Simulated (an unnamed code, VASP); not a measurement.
Zn2Sn5N: VASP beside the unnamed code

```xyz
8
Lattice="3.3853 0.0000 0.0000 0.0000 3.3853 0.0000 0.0000 0.0000 16.2814" Properties=species:S:1:pos:R:3 pbc="T T T"
Zn    0.0000    1.6926    7.1928
Zn    1.6926    0.0000    9.0886
Sn    0.0000    0.0000   13.7724
Sn    0.0000    0.0000    2.5090
Sn    1.6926    1.6926    4.8097
Sn    1.6926    1.6926   11.4717
Sn    1.6926    1.6926    0.0000
N     0.0000    0.0000    8.1407
```

Change from the starting cell: the structure that the rattled cell fell into.

Alike in both runs: functional PBE; k mesh 10 × 10 × 2; occupations gaussian, width 0.1 eV; no spin polarisation.

The unnamed code relaxed the structure, and its values are those at the end. VASP's run is a single point on that final structure, the one shown.

|  | VASP | unnamed code |
| --- | --- | --- |
| version | VASP 6.6.1 | unnamed code |
| potentials or method | VASP PAW PBE potentials, release 64 (Zn, Sn_d, N) | scalar-relativistic, plane waves, PAW |
| plane-wave cutoff (eV) | 520 | 420 |
| valence electrons in the cell | 99 | 99 |

The unnamed code gave:

| Property | Result |
| --- | --- |
| gap on the k mesh at the Fermi level (eV) | none |
| pressure (GPa) | 0.0 |
| rms of the force components (eV/Å) | 0.001 |

Q: Estimate VASP's values.

A: gap on the k mesh at the Fermi level (eV): none; pressure (GPa): 0.1; rms of the force components (eV/Å): 0.015.

A gap of «none» marks a metal or a gap that the smearing closes.

Run times:

- unnamed code: 5.2 min of wall time on 1 thread of an Intel Xeon 6975P-C (Granite Rapids), started by `dft run input.yaml --threads 1 --pin off --max-ram 2560MiB --backend cpu --events-out ev --progress --plain --runs-dir out`.

Each run was timed once on a shared host, so it is rough. The unnamed code's time covers its whole relaxation, of 13 steps. The unnamed code was a development build. These times show the scale of the cost.
